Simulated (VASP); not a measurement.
# GaP (gw) (Imm2) in VASP: a series of runs

The runs below take GaP (gw) through single point, with PBEsol.

Program: VASP 6.6.1. These are calculated values, not measurements. Logs are shortened: lines on timing, memory, paths and dates and some standing lists are left out, and cuts for length are marked.

## (1) The cell of the first run

The structure is orthorhombic, space group Imm2 (No. 44). Conventional cell: a = 3.807 Å, b = 3.847 Å, c = 5.462 Å, α = 90.00°, β = 90.00°, γ = 90.00°. Ga (site symmetry mm2) has 4 P at 2.35 Å within 3.1 Å. P (site symmetry mm2) has 4 Ga at 2.35 Å within 3.1 Å.

## (2) Single point, PBEsol

Contents of INCAR:

```
SYSTEM = GaP
  ALGO = Normal
  EDIFF = 1E-6
  ENCUT = 500
  GGA = PS
  GGA_COMPAT = .False.
  ISIF = 2
  ISMEAR = 0
  LASPH = .True.
  LCHARG = .False.
  LREAL = .False.
  LWAVE = .False.
  NBANDS = 16
  NELM = 120
  PREC = Accurate
  SIGMA = 0.01
```

Contents of KPOINTS:

```
k-points
0
Gamma
  4 4 4
  0 0 0
```

Contents of POSCAR:

```
GaP
1.0
   -0.0138904141      2.7061331874      2.7312279055
    2.7061331874     -0.0138904141      2.7312279055
    2.6922427733      2.6922427733      0.0000000000
Ga P
1 1
Direct
   -0.0007490349     -0.0007490349      0.0007490349
    0.2507490349      0.2507490349      0.2492509651
```

Potentials or basis: VASP PAW PBE potentials, release 64 (Ga_d, P).

On the command line:

```
$ cat potpaw_PBE.64/Ga_d/POTCAR potpaw_PBE.64/P/POTCAR > POTCAR
$ mpirun -np 1 vasp_std > vasp.out
```

OUTCAR:

```text
SYSTEM = GaP
   EDIFF = 1E-6
   ENCUT = 500
   GGA = PS
   ISIF = 2
   ISMEAR = 0
   LASPH = .True.
   LREAL = .False.
   NELM = 120
   PREC = Accurate

 ion  position               nearest neighbor table
   1  0.999  0.999  0.001-   2 2.35   2 2.35   2 2.35   2 2.35
   2  0.251  0.251  0.249-   1 2.35   1 2.35   1 2.35   1 2.35

  LATTYP: Found a body centered orthorhombic cell.
 ALAT       =     3.8074062432
 B/A-ratio  =     1.0103188421
 C/A-ratio  =     1.4346921400

  Lattice vectors:

 A1 = (   0.0138904141,  -2.7061331874,  -2.7312279055)
 A2 = (  -0.0138904141,   2.7061331874,  -2.7312279055)
 A3 = (   2.7061331874,  -0.0138904141,   2.7312279055)

Analysis of symmetry for initial positions (statically):
=====================================================================
 Subroutine PRICEL returns:
 Original cell was already a primitive cell.

 Routine SETGRP: Setting up the symmetry group for a
 body centered orthorhombic supercell.

 Subroutine GETGRP returns: Found  4 space group operations
 (whereof  4 operations were pure point group operations)
 out of a pool of  8 trial point group operations.

The static configuration has the point symmetry C_2v.

Analysis of symmetry for dynamics (positions and initial velocities):
=====================================================================
 Subroutine PRICEL returns:
 Original cell was already a primitive cell.

 Routine SETGRP: Setting up the symmetry group for a
 body centered orthorhombic supercell.

 Subroutine GETGRP returns: Found  4 space group operations
 (whereof  4 operations were pure point group operations)
 out of a pool of  8 trial point group operations.

The dynamic configuration has the point symmetry C_2v.

 Subroutine INISYM returns: Found  4 space group operations
 (whereof  4 operations are pure point group operations),
 and found     1 'primitive' translations

----------------------------------------------------------------------------------------

                                     Primitive cell

  volume of cell :      40.0014

  direct lattice vectors                    reciprocal lattice vectors
    -0.013890414  2.706133187  2.731227905    -0.183821934  0.183821934  0.183067842
     2.706133187 -0.013890414  2.731227905     0.183821934 -0.183821934  0.183067842
     2.692242773  2.692242773  0.000000000     0.185718764  0.185718764 -0.183067842

  length of vectors
     3.844860939  3.844860939  3.807406243     0.317954151  0.317954151  0.320151142

  position of ions in fractional coordinates (direct lattice)
     0.999250965  0.999250965  0.000749035
     0.250749035  0.250749035  0.249250965

  ion indices of the primitive-cell ions
   primitive index   ion index
                 1           1
                 2           2

----------------------------------------------------------------------------------------

 KPOINTS: k-points

Automatic generation of k-mesh.
 Grid dimensions read from file:
 generate k-points for:    4    4    4

 Generating k-lattice:

  Cartesian coordinates                     Fractional coordinates (reciprocal lattice)
    -0.045955484  0.045955484  0.045766961     0.250000000  0.000000000  0.000000000
     0.045955484 -0.045955484  0.045766961     0.000000000  0.250000000  0.000000000
     0.046429691  0.046429691 -0.045766961     0.000000000  0.000000000  0.250000000

  Length of vectors
     0.079488538  0.079488538  0.080037785

  Shift w.r.t. Gamma in fractional coordinates (k-lattice)
     0.000000000  0.000000000  0.000000000

 Subroutine IBZKPT returns following result:
 ===========================================

 Found     18 irreducible k-points:

 Following reciprocal coordinates:
            Coordinates               Weight
  0.000000  0.000000  0.000000      1.000000
  0.250000 -0.000000  0.000000      4.000000
  0.500000 -0.000000  0.000000      2.000000
  0.250000  0.250000  0.000000      2.000000
  0.500000  0.250000  0.000000      4.000000
 -0.250000  0.250000  0.000000      2.000000
[... 10 lines left out ...]
  0.250000  0.250000  0.500000      2.000000
 -0.250000  0.250000  0.500000      2.000000
   k-points           NKPTS =     18   k-points in BZ     NKDIM =     18   number of bands    NBANDS=     16
   number of dos      NEDOS =    301   number of ions     NIONS =      2
   total plane-waves  NPLWV =  21952
   dimension x,y,z NGX =    28 NGY =   28 NGZ =   28
   dimension x,y,z NGXF=    56 NGYF=   56 NGZF=   56
   ions per type =               1   1
   NGX,Y,Z   is equivalent  to a cutoff of  12.11, 12.11, 12.23 a.u.
   NGXF,Y,Z  is equivalent  to a cutoff of  24.21, 24.21, 24.45 a.u.
 SYSTEM =  GaP
   PREC   = accura    normal or accurate (medium, high low for compatibility)
   ISTART =      0    job   : 0-new  1-cont  2-samecut
   ICHARG =      2    charge: 1-file 2-atom 10-const
   ISPIN  =      1    spin polarized calculation?
   LNONCOLLINEAR =      F non collinear calculations
   LSORBIT =      F    spin-orbit coupling
   LASPH  =      T    aspherical Exc in radial PAW
   ENCUT  =  500.0 eV  36.75 Ry    6.06 a.u.   7.01  7.01  6.94*2*pi/ulx,y,z
   NELM   =    120;   NELMIN=  2; NELMDL= -5     # of ELM steps
   EDIFF  = 0.1E-05   stopping-criterion for ELM
   LREAL  =      F    real-space projection
   EDIFFG = 0.1E-04   stopping-criterion for IOM
   NSW    =      0    number of steps for IOM
   IBRION =     -1    ionic relax: 0-MD 1-quasi-New 2-CG
   NFREE  =      0    steps in history (QN), initial steepest desc. (CG)
   ISIF   =      2    stress and relaxation
   ISYM   =      2    0-nonsym 1-usesym 2-fastsym
   POTIM  = 0.5000    time-step for ionic-motion
   TEBEG  =    0.0;   TEEND  =   0.0 temperature during run
   PSTRESS=    0.0 pullay stress
   NELECT =      18.0000    total number of electrons
   NUPDOWN=      -1.0000    fix difference up-down
   EMIN   =  10.00;   EMAX   =-10.00  energy-range for DOS
   EFERMI =   0.00;   METHOD = LEGACY
   ISMEAR =     0;   SIGMA  =   0.01  broadening in eV -4-tet -1-fermi 0-gaus
   EFERMI_NEDOS =   21; number of points for ismear=-14 and -15
   IALGO  =     38    algorithm
   IMIX   =      4    mixing-type and parameters
     AMIX     =   0.40;   BMIX     =  1.00
     AMIX_MAG =   1.60;   BMIX_MAG =  1.00
  volume/ion in A,a.u.               =      20.00       134.97
  Fermi-wavevector in a.u.,A,eV,Ry     =   1.254510  2.370680 21.412779  1.573795
  Thomas-Fermi vector in A             =   2.388311
   LORBIT       =      0    0 simple, 1 ext, 2 COOP (PROOUT), +10 PAW based schemes
   GGA     = PS    functional components
   LHFCALC =     F    Hartree Fock is set to
   AEXX    =    0.0000 exact exchange contribution
   IVDW    =     0    specifies the selected vdW correction
   LEPSILON=     F    determine dielectric tensor
   LRPA    =     F    only Hartree local field effects (RPA)
 non-spin polarized calculation
 Gauss-broadening in eV      SIGMA  =   0.01
  energy-cutoff  :      500.00
  volume of cell :       40.00
 maximum number of plane-waves:      1025
   NGX = 13   NGY = 13   NGZ = 13

 number of electron      18.0000010 magnetization

 Free energy of the ion-electron system (eV)
  ---------------------------------------------------
  ext. energy  EPLUGINS =         0.00000000
  ---------------------------------------------------
  free energy    TOTEN  =        -9.76998319 eV

  energy without entropy =       -9.76998319  energy(sigma->0) =       -9.76998319

 E-fermi :   4.8843     XC(G=0): -10.0564

 val. band max:        4.8017146494   @ k =   0.0000   0.0000   0.0000
 cond. band min:       6.1778305094   @ k =   0.5000  -0.0000   0.5000
 fundamental gap:      1.3761158600
 Fermi energy:         4.8843169571

 k-point     1 :       0.0000    0.0000    0.0000
  band No.  band energies     occupation
      1      -9.8730      2.00000
      2      -9.8702      2.00000
      3      -9.8700      2.00000
      4      -9.7689      2.00000
      5      -9.7677      2.00000
      6      -7.8849      2.00000
[... 8 lines left out ...]
     15      14.4157      0.00000
     16      14.5900      0.00000

 k-point     2 :       0.2500   -0.0000    0.0000
  band No.  band energies     occupation
      1      -9.9158      2.00000
      2      -9.8568      2.00000
      3      -9.8552      2.00000
      4      -9.7677      2.00000
      5      -9.7663      2.00000
      6      -7.0972      2.00000
[... 8 lines left out ...]
     15      13.7207      0.00000
     16      14.4815      0.00000

 k-point     3 :       0.5000   -0.0000    0.0000
  band No.  band energies     occupation
      1      -9.9540      2.00000
      2      -9.8465      2.00000
      3      -9.8449      2.00000
      4      -9.7615      2.00000
      5      -9.7599      2.00000
      6      -5.7718      2.00000
[... 8 lines left out ...]
     15      16.3789      0.00000
     16      16.4382      0.00000

 k-point     4 :       0.2500    0.2500    0.0000
  band No.  band energies     occupation
      1      -9.9414      2.00000
      2      -9.8377      2.00000
      3      -9.8366      2.00000
      4      -9.7843      2.00000
      5      -9.7578      2.00000
      6      -6.8345      2.00000
[... 8 lines left out ...]
     15      15.5368      0.00000
     16      17.2677      0.00000
[... 210 lines left out ...]
 k-point    16 :       0.5000   -0.0000    0.5000
  band No.  band energies     occupation
      1      -9.9919      2.00000
      2      -9.8076      2.00000
      3      -9.8033      2.00000
      4      -9.8025      2.00000
      5      -9.7447      2.00000
      6      -4.7997      2.00000
[... 8 lines left out ...]
     15      17.1437      0.00000
     16      17.7215      0.00000

 k-point    17 :       0.2500    0.2500    0.5000
  band No.  band energies     occupation
      1      -9.9508      2.00000
      2      -9.8420      2.00000
      3      -9.8345      2.00000
      4      -9.7717      2.00000
      5      -9.7644      2.00000
      6      -5.9233      2.00000
[... 8 lines left out ...]
     15      15.9793      0.00000
     16      18.2032      0.00000

 k-point    18 :      -0.2500    0.2500    0.5000
  band No.  band energies     occupation
      1      -9.9716      2.00000
      2      -9.8315      2.00000
      3      -9.8091      2.00000
      4      -9.7858      2.00000
      5      -9.7578      2.00000
      6      -4.7019      2.00000
[... 8 lines left out ...]
     15      16.7541      0.00000
     16      18.6577      0.00000

------------------------ aborting loop because EDIFF is reached ----------------------------------------

  FORCE on cell =-STRESS in cart. coord.  units (eV):
  Direction    XX          YY          ZZ          XY          YZ          ZX
  --------------------------------------------------------------------------------------
  -------------------------------------------------------------------------------------
  Total        0.2628646      0.2628646      0.0848089      0.1711364      0.0000000      0.0000000
  in kB       10.5285349     10.5285349      3.3968558      6.8545380      0.0000000      0.0000000
  external PRESSURE =       8.1513085 kB  Pullay stress =       0.0000000 kB

 VOLUME and BASIS-vectors are now :
 -----------------------------------------------------------------------------
  energy-cutoff  :      500.00
  volume of cell :       40.00
      direct lattice vectors                 reciprocal lattice vectors
    -0.013890414  2.706133187  2.731227905    -0.183821934  0.183821934  0.183067842
     2.706133187 -0.013890414  2.731227905     0.183821934 -0.183821934  0.183067842
     2.692242773  2.692242773  0.000000000     0.185718764  0.185718764 -0.183067842

 POSITION                                       TOTAL-FORCE (eV/Angst)
 -----------------------------------------------------------------------------------
      2.69224      2.69224      5.45836         0.000000      0.000000      0.006717
      1.34612      1.34612      1.36971         0.000000      0.000000     -0.006717
 -----------------------------------------------------------------------------------
    total drift:                                0.000000      0.000000      0.000250

  FREE ENERGIE OF THE ION-ELECTRON SYSTEM (eV)
  ---------------------------------------------------
  free  energy   TOTEN  =        -9.7699831884 eV

  energy  without entropy=       -9.7699831884  energy(sigma->0) =       -9.76998319
```

Wall time 19 s (1 thread of Intel Xeon 8259CL, shared host); peak memory 0.16 GiB.

What came out:

| Item | Value |
| --- | --- |
| Free energy | -9.7700 eV |
| Pressure | 0.8 GPa |
| Largest force | 0.007 eV/Å |
| Band gap on the k mesh | 1.38 eV, indirect (least direct gap 1.77 eV) |

Forces on the atoms (eV/Å):
```
Ga   0.000  0.000  0.007
P    0.000  0.000 -0.007
```

Stress tensor (GPa, compression positive):
```
1.05 0.69 0.00
0.69 1.05 0.00
0.00 0.00 0.34
```

Caveat: the k points lie up to 0.50 Å⁻¹ apart; the PAW data sets were made with another functional, which shifts forces and pressure a little.

## (3) Single point, PBEsol

Contents of INCAR:

```
ALGO = Normal ; EDIFF = 1E-6
ENCUT = 500 ; GGA = PS
GGA_COMPAT = False ; ISIF = 2
ISMEAR = 0 ; LASPH = True
LCHARG = False ; LREAL = False
LWAVE = False ; NBANDS = 16
NELM = 120 ; PREC = Accurate
SIGMA = 0.01
```

Contents of KPOINTS:

```
k-points
0
Gamma
  4 4 4
```

POSCAR is that of step 2.

Potentials or basis: VASP PAW PBE potentials, release 64 (Ga_d, P).

On the command line:

```
$ cat potpaw_PBE.64/Ga_d/POTCAR potpaw_PBE.64/P/POTCAR > POTCAR
$ mpirun -np 1 vasp_std > vasp.out
```

Run time: 19 s. Hardware: 1 thread of Intel Xeon 8259CL, shared host; peak memory 0.16 GiB.

The run converged. Its results:

| Property | Result |
| --- | --- |
| Free energy | -9.7700 eV |
| Pressure | 0.8 GPa |
| Largest force | 0.007 eV/Å |
| Band gap on the k mesh | 1.38 eV, indirect (least direct gap 1.77 eV) |

Forces in eV/Å, atoms in the order of the input:
```
Ga   0.000  0.000  0.007
P    0.000  0.000 -0.007
```

Stress tensor (GPa, compression positive):
```
1.05 0.69 0.00
0.69 1.05 0.00
0.00 0.00 0.34
```

Levels at points of the mesh, in eV from the valence-band top:
```tsv
k point	band 6	band 7	band 8	band 9	band 10	band 11	band 12	band 13
(0.00, 0.00, 0.00)	-12.69	-0.10	-0.09	0.00	1.77	3.66	3.75	3.78
(0.50, 0.00, 0.00)	-10.57	-6.86	-1.25	-1.13	1.59	4.53	4.63	8.05
(0.50, 0.50, 0.00)	-9.64	-6.99	-2.85	-2.72	1.41	1.70	10.54	10.58
(0.00, 0.00, 0.50)	-10.53	-6.84	-1.26	-1.22	1.48	4.51	4.55	7.99
(0.50, 0.00, 0.50)	-9.60	-6.93	-2.85	-2.85	1.38	1.59	10.53	10.54
```

Caveat: the k points lie up to 0.50 Å⁻¹ apart; the PAW data sets were made with another functional, which shifts forces and pressure a little. A k mesh can miss the band edges.
